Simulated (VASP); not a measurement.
## AsRu: single point with LDA

AsRu:

```
Ru As
1.0
     0.00000    2.52091    2.52091
     2.52091    0.00000    2.52091
     2.52091    2.52091    0.00000
Ru As
1 1
Direct
  0.50000 0.50000 0.50000
  0.00000 0.00000 0.00000
```

| Quantity | Value |
| --- | --- |
| Program | VASP 6.6.1 |
| Task | single point |
| Functional | LDA |
| Potentials or basis | VASP PAW LDA potentials, release 64 (Ru_pv, As) |
| Cutoff | 500 eV |
| k mesh | 12 × 12 × 12 |
| Occupations | gaussian, width 0.05 eV |
| Spin | no spin polarisation |
| Dipole correction | no |
| Further INCAR settings | ALGO = Normal; EDIFF = 1e-06; NBANDS = 16 |

```yaml
Pressure: -6.8 GPa
Band_gap_on_the_k_mesh: zero (an odd number of electrons rules out a gap without spin polarisation)
```

Levels at points of the mesh, in eV from the Fermi level:
```tsv
k point	band 6	band 7	band 8	band 9	band 10	band 11	band 12	band 13
(0.00, 0.00, 0.00)	-2.35	-2.35	-2.14	-2.14	0.69	0.69	0.69	6.30
(0.50, 0.00, 0.00)	-4.68	-4.68	-0.89	-0.89	0.09	4.33	5.83	5.83
(0.50, 0.50, 0.00)	-3.70	-1.73	-1.73	-1.46	-0.41	-0.41	0.96	3.83
```

Run time: 29 s on 1 thread of Intel Xeon 8481C, on a shared host, peak memory 0.17 GiB.

Caveat: the cell stands under tension; an odd number of electrons without spin polarisation forces a metal; a magnetic or distorted state may lie lower.
